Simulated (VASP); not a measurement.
# TaN (P-6m2) in VASP: a series of runs, part 2 of 2

VASP 6.6.1.

**5. Single point, r2SCAN (11.09 Å³/atom)**

This run uses another cell than the first one, of 11.09 Å³/atom.

POSCAR reads:

```
TaN
1.0
    2.9669660113      0.0000000000      0.0000000000
   -1.4834830056      2.5694679380      0.0000000000
    0.0000000000      0.0000000000      2.9097674418
Ta N
1 1
Direct
    0.3333333333      0.6666666667      0.5000000000
    0.0000000000      0.0000000000      0.0000000000
```

INCAR.step1 reads:

```
SYSTEM = TaN
ALGO = Normal
EDIFF = 1E-4
ENCUT = 520
GGA = PE
ISMEAR = 0
LASPH = .True.
LCHARG = .False.
LREAL = .False.
LWAVE = .True.
NBANDS = 15
NELM = 60
PREC = Accurate
SIGMA = 0.1
```

INCAR.step2 reads:

```
SYSTEM = TaN
ALGO = Normal
EDIFF = 1E-7
ENCUT = 520
ISIF = 2
ISMEAR = 0
ISTART = 1
LASPH = .True.
LCHARG = .False.
LMIXTAU = .True.
LREAL = .False.
LWAVE = .False.
METAGGA = R2SCAN
NBANDS = 15
NELM = 60
PREC = Accurate
SIGMA = 0.1
```

KPOINTS reads:

```
k-points
0
Gamma
  18 18 14
  0 0 0
```

Run with:

```bash
> cat potpaw_PBE.64/Ta_pv/POTCAR potpaw_PBE.64/N/POTCAR > POTCAR
> cp INCAR.step1 INCAR
> mpirun -np 1 vasp_std > vasp.out
> cp INCAR.step2 INCAR
> mpirun -np 1 vasp_std > vasp.out
```

It took 5 min on 1 thread of Intel Xeon Platinum 8375C at 2.90GHz (Ice Lake), shared host; peak memory 0.22 GiB.

Results (log left out):

```
Free energy            : -60.3816 eV
Pressure               : -8.5 GPa
Band gap on the k mesh : zero (bands 8 and 9 overlap by 0.24 eV)
```

Stress tensor (GPa, compression positive):
```
-8.62  0.00  0.00
 0.00 -8.62  0.00
 0.00  0.00 -8.41
```

Levels at points of the mesh, in eV from the Fermi level:
```
           k point  band 6  band 7  band 8  band 9  band 10  band 11
(0.00, 0.00, 0.00)   -4.70   -4.26   -3.10    2.26     3.62     3.62
(0.50, 0.00, 0.00)   -5.30   -3.49   -3.36    3.10     3.97     5.23
(0.00, 0.00, 0.50)   -3.87   -3.87   -0.08   -0.08     2.30     3.52
(0.50, 0.00, 0.50)   -6.34   -5.78   -0.57    4.26     5.25     5.85
```

Caveat: the cell stands under tension; the PAW data sets were made with another functional, which shifts forces and pressure a little; spin-orbit coupling is left out, which moves the levels of the heavy elements.

**6. Single point, r2SCAN (11.41 Å³/atom)**

This run uses another cell than the first one, of 11.41 Å³/atom.

POSCAR reads:

```
TaN
1.0
    2.9971748874      0.0000000000      0.0000000000
   -1.4985874437      2.5956295921      0.0000000000
    0.0000000000      0.0000000000      2.9344579657
Ta N
1 1
Direct
    0.3333333333      0.6666666667      0.5000000000
    0.0000000000      0.0000000000      0.0000000000
```

INCAR.step1 reads:

```
PREC     = Accurate       # precision mode
ENCUT    = 520            # plane-wave cutoff, eV
ISMEAR   = 0              # smearing method
SIGMA    = 0.1            # smearing width, eV
LREAL    = False          # projectors in reciprocal space
LASPH    = True           # aspherical terms in the spheres
NELM     = 60             # most SCF steps
NBANDS   = 15             # bands
GGA      = PE             # functional
ALGO     = Normal         # electronic algorithm
EDIFF    = 1E-4           # SCF threshold, eV
LWAVE    = True           # write WAVECAR
LCHARG   = False          # write CHGCAR
```

INCAR.step2 reads:

```
PREC     = Accurate       # precision mode
ENCUT    = 520            # plane-wave cutoff, eV
EDIFF    = 1E-6           # SCF threshold, eV
ISMEAR   = 0              # smearing method
SIGMA    = 0.1            # smearing width, eV
LREAL    = False          # projectors in reciprocal space
LASPH    = True           # aspherical terms in the spheres
NELM     = 60             # most SCF steps
ALGO     = Normal         # electronic algorithm
ISIF     = 2              # what is computed and relaxed
LWAVE    = False          # write WAVECAR
LCHARG   = False          # write CHGCAR
METAGGA  = R2SCAN         # meta-GGA
LMIXTAU  = True         
NBANDS   = 15             # bands
ISTART   = 1
```

KPOINTS reads:

```
regular mesh
0
Gamma
  18 18 14
```

Potentials or basis: VASP PAW PBE potentials, release 64 (Ta_pv, N).

Run with:

```bash
> cat potpaw_PBE.64/Ta_pv/POTCAR potpaw_PBE.64/N/POTCAR > POTCAR
> cp INCAR.step1 INCAR
> mpirun -np 1 vasp_std > vasp.out
> cp INCAR.step2 INCAR
> mpirun -np 1 vasp_std > vasp.out
```

Run time: 3.2 min. Hardware: 1 thread of Intel Xeon Platinum 8375C at 2.90GHz (Ice Lake), shared host; peak memory 0.23 GiB.

The run converged. Its results:

| Item | Value |
| --- | --- |
| Free energy | -60.3299 eV |
| Pressure | -17.2 GPa |
| Band gap on the k mesh | zero (bands 8 and 9 overlap by 0.24 eV) |

Stress tensor (GPa, compression positive):
```
-17.26   0.00   0.00
  0.00 -17.26   0.00
  0.00   0.00 -17.07
```

Levels at points of the mesh, in eV from the Fermi level:
| k point | band 6 | band 7 | band 8 | band 9 | band 10 | band 11 |
| --- | --- | --- | --- | --- | --- | --- |
| (0.00, 0.00, 0.00) | -4.59 | -4.13 | -3.05 | 2.02 | 3.49 | 3.49 |
| (0.50, 0.00, 0.00) | -5.14 | -3.38 | -3.31 | 2.99 | 3.79 | 5.01 |
| (0.00, 0.00, 0.50) | -3.78 | -3.78 | -0.07 | -0.07 | 2.24 | 3.42 |
| (0.50, 0.00, 0.50) | -6.22 | -5.63 | -0.62 | 4.05 | 5.03 | 5.61 |

Caveat: the cell stands under tension; the PAW data sets were made with another functional, which shifts forces and pressure a little; spin-orbit coupling is left out, which moves the levels of the heavy elements.

**7. Single point, r2SCAN (11.85 Å³/atom)**

This run uses another cell than the first one, of 11.85 Å³/atom.

POSCAR reads:

```
TaN
1.0
    3.0365855747      0.0000000000      0.0000000000
   -1.5182927874      2.6297602484      0.0000000000
    0.0000000000      0.0000000000      2.9666603948
Ta N
1 1
Direct
    0.3333333333      0.6666666667      0.5000000000
    0.0000000000      0.0000000000      0.0000000000
```

INCAR.step1 reads:

```
  PREC = Accurate
  ENCUT = 520
  ISMEAR = 0
  SIGMA = 0.1
  LREAL = F
  LASPH = T
  NELM = 100
  NBANDS = 15
  GGA = PE
  ALGO = Normal
  EDIFF = 1E-4
  LWAVE = T
  LCHARG = F
```

INCAR.step2 reads:

```
  PREC = Accurate
  ENCUT = 520
  EDIFF = 1E-6
  ISMEAR = 0
  SIGMA = 0.1
  LREAL = F
  LASPH = T
  NELM = 100
  ALGO = Normal
  ISIF = 2
  LWAVE = F
  LCHARG = F
  METAGGA = R2SCAN
  LMIXTAU = T
  NBANDS = 15
  ISTART = 1
```

KPOINTS reads:

```
Automatic mesh
0
Gamma
  18 18 14
```

Run with:

```bash
> cat potpaw_PBE.64/Ta_pv/POTCAR potpaw_PBE.64/N/POTCAR > POTCAR
> cp INCAR.step1 INCAR
> mpirun -np 1 vasp_std > vasp.out
> cp INCAR.step2 INCAR
> mpirun -np 1 vasp_std > vasp.out
```

Wall time 3.9 min (1 thread of Intel Xeon Platinum 8375C at 2.90GHz (Ice Lake), shared host); peak memory 0.23 GiB.

Results (log left out):

| Item | Value |
| --- | --- |
| Free energy | -60.2114 eV |
| Pressure | -26.8 GPa |
| Band gap on the k mesh | zero (bands 8 and 9 overlap by 0.23 eV) |

Stress tensor (GPa, compression positive):
```
-26.84   0.00   0.00
  0.00 -26.84   0.00
  0.00   0.00 -26.68
```

Levels at points of the mesh, in eV from the Fermi level:
```
           k point  band 6  band 7  band 8  band 9  band 10  band 11
(0.00, 0.00, 0.00)   -4.44   -3.97   -2.98    1.73     3.34     3.34
(0.50, 0.00, 0.00)   -4.94   -3.24   -3.24    2.86     3.56     4.74
(0.00, 0.00, 0.50)   -3.66   -3.66   -0.07   -0.07     2.16     3.29
(0.50, 0.00, 0.50)   -6.06   -5.43   -0.66    3.79     4.74     5.31
```

Caveat: the cell stands under tension; the PAW data sets were made with another functional, which shifts forces and pressure a little; spin-orbit coupling is left out, which moves the levels of the heavy elements.

**8. Summary**

| cell | gap on the mesh (eV) | pressure (GPa) |
| --- | --- | --- |
| a = 2.873, b = 2.873, c = 2.833 Å, angles 90.0, 90.0, 120.0°, 2 atoms | none | 27.4 |
| a = 2.905, b = 2.905, c = 2.859 Å, angles 90.0, 90.0, 120.0°, 2 atoms | none | 13.5 |
| a = 2.936, b = 2.936, c = 2.885 Å, angles 90.0, 90.0, 120.0°, 2 atoms | none | 1.6 |
| a = 2.967, b = 2.967, c = 2.910 Å, angles 90.0, 90.0, 120.0°, 2 atoms | none | -8.5 |
| a = 2.997, b = 2.997, c = 2.934 Å, angles 90.0, 90.0, 120.0°, 2 atoms | none | -17.2 |
| a = 3.037, b = 3.037, c = 2.967 Å, angles 90.0, 90.0, 120.0°, 2 atoms | none | -26.8 |

Alike in all rows: task single point; level r2SCAN; potentials or basis VASP PAW PBE potentials, release 64 (Ta_pv, N); no spin polarisation; k mesh 18 × 18 × 14; cutoff (eV) 520; smearing gaussian 0.1 eV.

Caveats: the PAW data sets were made with another functional, which shifts forces and pressure a little; spin-orbit coupling is left out, which moves the levels of the heavy elements; the cell stands under tension (at least some runs); the cell stands under pressure (at least some runs).

Total energies depend on the potentials used, so only differences within one code and one set of settings carry meaning.
